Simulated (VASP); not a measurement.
# AcSb (Pm-3m) in VASP: further runs

AcSb is run at these levels: PBEsol; tasks: single point.

All numbers are computed with VASP 6.6.1; they aren't measurements. Logs are shortened: lines on timing, memory, paths and dates and some standing lists are left out, and cuts for length are marked.

## Step 1: The cell of the first run

The structure is cubic, space group Pm-3m (No. 221). Conventional cell: a = 4.020 Å, b = 4.020 Å, c = 4.020 Å, α = 90.00°, β = 90.00°, γ = 90.00°. Ac (site symmetry m-3m) has 8 Sb at 3.48 Å and 6 Ac at 4.02 Å within 4.6 Å. Within 4.6 Å of Sb (site symmetry m-3m) lie 8 Ac at 3.48 Å and 6 Sb at 4.02 Å.

## Step 2: Single point, PBEsol

File INCAR:

```
ALGO = Normal
EDIFF = 1E-7
ENCUT = 520
GGA = PS
ISIF = 2
ISMEAR = 0
LASPH = T
LCHARG = F
LREAL = F
LWAVE = F
NBANDS = 15
NELM = 60
PREC = Accurate
SIGMA = 0.05
```

File KPOINTS:

```
k-points
0
Gamma
  8 8 8
```

File POSCAR:

```
AcSb
1.0
    4.0201526082      0.0000000000      0.0000000000
    0.0000000000      4.0201526082      0.0000000000
    0.0000000000      0.0000000000      4.0201526082
Ac Sb
1 1
Direct
    0.0000000000      0.0000000000      0.0000000000
    0.5000000000      0.5000000000      0.5000000000
```

Potentials or basis: VASP PAW PBE potentials, release 64 (Ac, Sb).

Command:

```bash
cat potpaw_PBE.64/Ac/POTCAR potpaw_PBE.64/Sb/POTCAR > POTCAR
mpirun -np 1 vasp_std > vasp.out
```

OUTCAR:

```text
EDIFF = 1E-7
   ENCUT = 520
   GGA = PS
   ISIF = 2
   ISMEAR = 0
   LASPH = T
   LREAL = F
   NELM = 60
   PREC = Accurate

 ion  position               nearest neighbor table
   1  0.000  0.000  0.000-   2 3.48   2 3.48   2 3.48   2 3.48   2 3.48   2 3.48   2 3.48   2 3.48

   2  0.500  0.500  0.500-   1 3.48   1 3.48   1 3.48   1 3.48   1 3.48   1 3.48   1 3.48   1 3.48

  LATTYP: Found a simple cubic cell.
 ALAT       =     4.0201526082

  Lattice vectors:

 A1 = (   4.0201526082,   0.0000000000,   0.0000000000)
 A2 = (   0.0000000000,   4.0201526082,   0.0000000000)
 A3 = (   0.0000000000,   0.0000000000,   4.0201526082)

Analysis of symmetry for initial positions (statically):
=====================================================================
 Subroutine PRICEL returns:
 Original cell was already a primitive cell.

 Routine SETGRP: Setting up the symmetry group for a
 simple cubic supercell.

 Subroutine GETGRP returns: Found 48 space group operations
 (whereof 48 operations were pure point group operations)
 out of a pool of 48 trial point group operations.

The static configuration has the point symmetry O_h .

Analysis of symmetry for dynamics (positions and initial velocities):
=====================================================================
 Subroutine PRICEL returns:
 Original cell was already a primitive cell.

 Routine SETGRP: Setting up the symmetry group for a
 simple cubic supercell.

 Subroutine GETGRP returns: Found 48 space group operations
 (whereof 48 operations were pure point group operations)
 out of a pool of 48 trial point group operations.

The dynamic configuration has the point symmetry O_h .

 Subroutine INISYM returns: Found 48 space group operations
 (whereof 48 operations are pure point group operations),
 and found     1 'primitive' translations

----------------------------------------------------------------------------------------

                                     Primitive cell

  volume of cell :      64.9722

  direct lattice vectors                    reciprocal lattice vectors
     4.020152608  0.000000000  0.000000000     0.248746776  0.000000000  0.000000000
     0.000000000  4.020152608  0.000000000     0.000000000  0.248746776  0.000000000
     0.000000000  0.000000000  4.020152608     0.000000000  0.000000000  0.248746776

  length of vectors
     4.020152608  4.020152608  4.020152608     0.248746776  0.248746776  0.248746776

  position of ions in fractional coordinates (direct lattice)
     0.000000000  0.000000000  0.000000000
     0.500000000  0.500000000  0.500000000

  ion indices of the primitive-cell ions
[... 82 lines left out ...]
   ISYM   =      2    0-nonsym 1-usesym 2-fastsym
   POTIM  = 0.5000    time-step for ionic-motion
   TEBEG  =    0.0;   TEEND  =   0.0 temperature during run
   PSTRESS=    0.0 pullay stress
   NELECT =      16.0000    total number of electrons
   NUPDOWN=      -1.0000    fix difference up-down
   EMIN   =  10.00;   EMAX   =-10.00  energy-range for DOS
   EFERMI =   0.00;   METHOD = LEGACY
   ISMEAR =     0;   SIGMA  =   0.05  broadening in eV -4-tet -1-fermi 0-gaus
   EFERMI_NEDOS =   21; number of points for ismear=-14 and -15
   IALGO  =     38    algorithm
   IMIX   =      4    mixing-type and parameters
     AMIX     =   0.40;   BMIX     =  1.00
     AMIX_MAG =   1.60;   BMIX_MAG =  1.00
  volume/ion in A,a.u.               =      32.49       219.23
  Fermi-wavevector in a.u.,A,eV,Ry     =   1.026138  1.939119 14.326370  1.052958
  Thomas-Fermi vector in A             =   2.160015
   LORBIT       =      0    0 simple, 1 ext, 2 COOP (PROOUT), +10 PAW based schemes
   GGA     = PS    functional components
   LHFCALC =     F    Hartree Fock is set to
   AEXX    =    0.0000 exact exchange contribution
   IVDW    =     0    specifies the selected vdW correction
   LEPSILON=     F    determine dielectric tensor
   LRPA    =     F    only Hartree local field effects (RPA)
 non-spin polarized calculation
 Gauss-broadening in eV      SIGMA  =   0.05
  energy-cutoff  :      520.00
  volume of cell :       64.97
 maximum number of plane-waves:      1775
 NGX is ok and might be reduce to    30
   NGX = 15   NGY = 15   NGZ = 15

 number of electron      16.0000002 magnetization

 Free energy of the ion-electron system (eV)
  ---------------------------------------------------
  ext. energy  EPLUGINS =         0.00000000
  ---------------------------------------------------
  free energy    TOTEN  =       -11.02587939 eV

  energy without entropy =      -11.02438403  energy(sigma->0) =      -11.02513171

 E-fermi :   7.5596     XC(G=0): -10.2025

 val. band max:        7.5518045644   @ k =   0.1250   0.1250   0.0000
 cond. band min:       7.5645166673   @ k =   0.5000   0.3750   0.0000
 fundamental gap:      0.0127121028
 Fermi energy:         7.5596292785

 k-point     1 :       0.0000    0.0000    0.0000
  band No.  band energies     occupation
      1     -27.8522      2.00000
      2      -7.3705      2.00000
      3      -7.3705      2.00000
      4      -7.3705      2.00000
      5      -2.2762      2.00000
      6       6.7979      2.00000
      7       6.7979      2.00000
      8       7.8382      0.00000
      9       7.8382      0.00000
     10       7.8382      0.00000
     11      10.3477      0.00000
     12      11.9092      0.00000
     13      11.9092      0.00000
     14      11.9176      0.00000
[... 401 lines left out ...]
      2      -8.0172      2.00000
      3      -7.8875      2.00000
      4      -7.3243      2.00000
      5      -0.9049      2.00000
      6       4.9166      2.00000
      7       5.3067      2.00000
      8       7.1964      2.00000
      9       7.7631      0.00000
     10       9.9968      0.00000
     11      10.0305      0.00000
     12      11.5200      0.00000
     13      11.6677      0.00000
     14      12.0104      0.00000
     15      12.7782      0.00000

 [... further k-points ...]
[... 5 lines left out ...]
  --------------------------------------------------------------------------------------
  -------------------------------------------------------------------------------------
  Total        0.2390201      0.2390201      0.2390201      0.0000000      0.0000000      0.0000000
  in kB        5.8940991      5.8940991      5.8940991      0.0000000      0.0000000      0.0000000
  external PRESSURE =       5.8940991 kB  Pullay stress =       0.0000000 kB

 VOLUME and BASIS-vectors are now :
 -----------------------------------------------------------------------------
  energy-cutoff  :      520.00
  volume of cell :       64.97
      direct lattice vectors                 reciprocal lattice vectors
     4.020152608  0.000000000  0.000000000     0.248746776  0.000000000  0.000000000
     0.000000000  4.020152608  0.000000000     0.000000000  0.248746776  0.000000000
     0.000000000  0.000000000  4.020152608     0.000000000  0.000000000  0.248746776

 POSITION                                       TOTAL-FORCE (eV/Angst)
 -----------------------------------------------------------------------------------
      0.00000      0.00000      0.00000         0.000000      0.000000      0.000000
      2.01008      2.01008      2.01008         0.000000      0.000000      0.000000
 -----------------------------------------------------------------------------------
    total drift:                               -0.000000     -0.000000     -0.000000

  FREE ENERGIE OF THE ION-ELECTRON SYSTEM (eV)
  ---------------------------------------------------
  free  energy   TOTEN  =       -11.0258793912 eV

  energy  without entropy=      -11.0243840343  energy(sigma->0) =      -11.02513171
```

Wall time 87 s (1 thread of Intel Xeon Platinum 8175M at 2.50GHz (Skylake/Cascade Lake), shared host); peak memory 0.2 GiB.

Results:

| Quantity | Value |
| --- | --- |
| Free energy | -11.0259 eV |
| Pressure | 0.6 GPa |
| Band gap on the k mesh | zero (bands 8 and 9 overlap by 0.59 eV) |

Caveat: the PAW data sets were made with another functional, which shifts forces and pressure a little; spin-orbit coupling is left out, which moves the levels of the heavy elements.

## Step 3: Single point, PBEsol

This run uses another cell than the first one, of 39.52 Å³/atom.

File INCAR:

```
PREC = Accurate ; ENCUT = 520
EDIFF = 1E-6 ; ISMEAR = 0
SIGMA = 0.05 ; LREAL = F
LASPH = T ; NELM = 100
ALGO = Normal ; ISIF = 2
LWAVE = F ; LCHARG = T
GGA = PS ; LELF = T
LVHAR = T ; NBANDS = 15
```

File KPOINTS:

```
regular mesh
0
Gamma
  4 4 4
```

File POSCAR:

```
AcSb
1.0
    4.2914370787      0.0000000000      0.0000000000
    0.0000000000      4.2914370787      0.0000000000
    0.0000000000      0.0000000000      4.2914370787
Ac Sb
1 1
Direct
    0.0000000000      0.0000000000      0.0000000000
    0.5000000000      0.5000000000      0.5000000000
```

Potentials or basis: VASP PAW PBE potentials, release 64 (Ac, Sb).

Command:

```bash
cat potpaw_PBE.64/Ac/POTCAR potpaw_PBE.64/Sb/POTCAR > POTCAR
mpirun -np 1 vasp_std > vasp.out
```

Run time: 34 s. Hardware: 1 thread of Intel Xeon Platinum 8175M at 2.50GHz (Skylake/Cascade Lake), shared host; peak memory 0.19 GiB.

The run converged. Its results:

```yaml
Free_energy: -10.6404 eV
Pressure: -7.2 GPa
Band_gap_on_the_k_mesh: zero (bands 8 and 9 overlap by 0.25 eV)
```

Levels at points of the mesh, in eV from the Fermi level:
```csv
k point,band 6,band 7,band 8,band 9,band 10,band 11
"(0.00, 0.00, 0.00)",-0.25,-0.25,0.27,0.27,0.27,1.43
"(0.50, 0.00, 0.00)",-3.74,-0.49,-0.49,0.40,2.92,3.71
"(0.50, 0.50, 0.00)",-1.67,-1.67,-0.42,0.71,2.07,2.07
"(0.50, 0.50, 0.50)",-2.80,-2.80,-2.80,3.52,3.52,3.52
```

Caveat: the k points lie up to 0.37 Å⁻¹ apart; the PAW data sets were made with another functional, which shifts forces and pressure a little; spin-orbit coupling is left out, which moves the levels of the heavy elements.

## Step 4: Single point, PBEsol (31.46 Å³/atom)

This run uses another cell than the first one, of 31.46 Å³/atom.

File INCAR:

```
SYSTEM = AcSb
PREC = Accurate
ENCUT = 520
EDIFF = 1E-7
ISMEAR = 0
SIGMA = 0.05
LREAL = .FALSE.
LASPH = .TRUE.
NELM = 60
ALGO = Fast
ISIF = 2
LWAVE = .FALSE.
LCHARG = .FALSE.
GGA = PS
NBANDS = 15
```

File KPOINTS:

```
regular mesh
0
G
  8 8 8
  0 0 0
```

File POSCAR:

```
AcSb
1.0
    3.9772935937      0.0000000000      0.0000000000
    0.0000000000      3.9772935937      0.0000000000
    0.0000000000      0.0000000000      3.9772935937
Ac Sb
1 1
Direct
    0.0000000000      0.0000000000      0.0000000000
    0.5000000000      0.5000000000      0.5000000000
```

Potentials or basis: VASP PAW PBE potentials, release 64 (Ac, Sb).

Command:

```bash
cat potpaw_PBE.64/Ac/POTCAR potpaw_PBE.64/Sb/POTCAR > POTCAR
mpirun -np 1 vasp_std > vasp.out
```

OUTCAR:

```text
SYSTEM = AcSb
   PREC = Accurate
   ENCUT = 520
   EDIFF = 1E-7
   ISMEAR = 0
   LREAL = .FALSE.
   LASPH = .TRUE.
   NELM = 60
   ISIF = 2
   GGA = PS

 ion  position               nearest neighbor table
   1  0.000  0.000  0.000-   2 3.44   2 3.44   2 3.44   2 3.44   2 3.44   2 3.44   2 3.44   2 3.44

   2  0.500  0.500  0.500-   1 3.44   1 3.44   1 3.44   1 3.44   1 3.44   1 3.44   1 3.44   1 3.44

  LATTYP: Found a simple cubic cell.
 ALAT       =     3.9772935937

  Lattice vectors:

 A1 = (   3.9772935937,   0.0000000000,   0.0000000000)
 A2 = (   0.0000000000,   3.9772935937,   0.0000000000)
[... 612 lines left out ...]
     12      11.9011      0.00000
     13      12.0899      0.00000
     14      12.4459      0.00000
     15      13.1907      0.00000

 [... further k-points ...]
[... 5 lines left out ...]
  --------------------------------------------------------------------------------------
  -------------------------------------------------------------------------------------
  Total        1.0294144      1.0294144      1.0294144     -0.0000000     -0.0000000     -0.0000000
  in kB       26.2142767     26.2142767     26.2142767     -0.0000000     -0.0000000     -0.0000000
  external PRESSURE =      26.2142767 kB  Pullay stress =       0.0000000 kB

 VOLUME and BASIS-vectors are now :
 -----------------------------------------------------------------------------
  energy-cutoff  :      520.00
  volume of cell :       62.92
      direct lattice vectors                 reciprocal lattice vectors
     3.977293594  0.000000000  0.000000000     0.251427252  0.000000000  0.000000000
     0.000000000  3.977293594  0.000000000     0.000000000  0.251427252  0.000000000
     0.000000000  0.000000000  3.977293594     0.000000000  0.000000000  0.251427252

 POSITION                                       TOTAL-FORCE (eV/Angst)
 -----------------------------------------------------------------------------------
      0.00000      0.00000      0.00000         0.000000      0.000000      0.000000
      1.98865      1.98865      1.98865         0.000000      0.000000      0.000000
 -----------------------------------------------------------------------------------
    total drift:                                0.000000     -0.000000     -0.000000

  FREE ENERGIE OF THE ION-ELECTRON SYSTEM (eV)
  ---------------------------------------------------
  free  energy   TOTEN  =       -11.0055594757 eV

  energy  without entropy=      -11.0037356221  energy(sigma->0) =      -11.00464755
```

It took 2 min on 1 thread of Intel Xeon Platinum 8175M at 2.50GHz (Skylake/Cascade Lake), shared host; peak memory 0.2 GiB.

What came out:

| Quantity | Value |
| --- | --- |
| Free energy | -11.0056 eV |
| Pressure | 2.6 GPa |
| Band gap on the k mesh | zero (bands 8 and 9 overlap by 0.63 eV) |

Caveat: the PAW data sets were made with another functional, which shifts forces and pressure a little; spin-orbit coupling is left out, which moves the levels of the heavy elements.

## Step 5: The runs side by side

```csv
cell,k mesh,gap on the mesh (eV),pressure (GPa)
"a = 4.020 Å, 2 atoms",8 × 8 × 8,none,0.6
"a = 4.291 Å, 2 atoms",4 × 4 × 4,none,-7.2
"a = 3.977 Å, 2 atoms",8 × 8 × 8,none,2.6
```

Alike in all rows: task single point; level PBEsol; potentials or basis VASP PAW PBE potentials, release 64 (Ac, Sb); no spin polarisation; cutoff (eV) 520; smearing gaussian 0.05 eV.

Caveats: some runs use coarse meshes; the PAW data sets were made with another functional, which shifts forces and pressure a little; spin-orbit coupling is left out, which moves the levels of the heavy elements.

Absolute energies hang on the potentials; compare differences alone.

The gap in the log of VASP goes by the Fermi energy; the results here count the filled bands.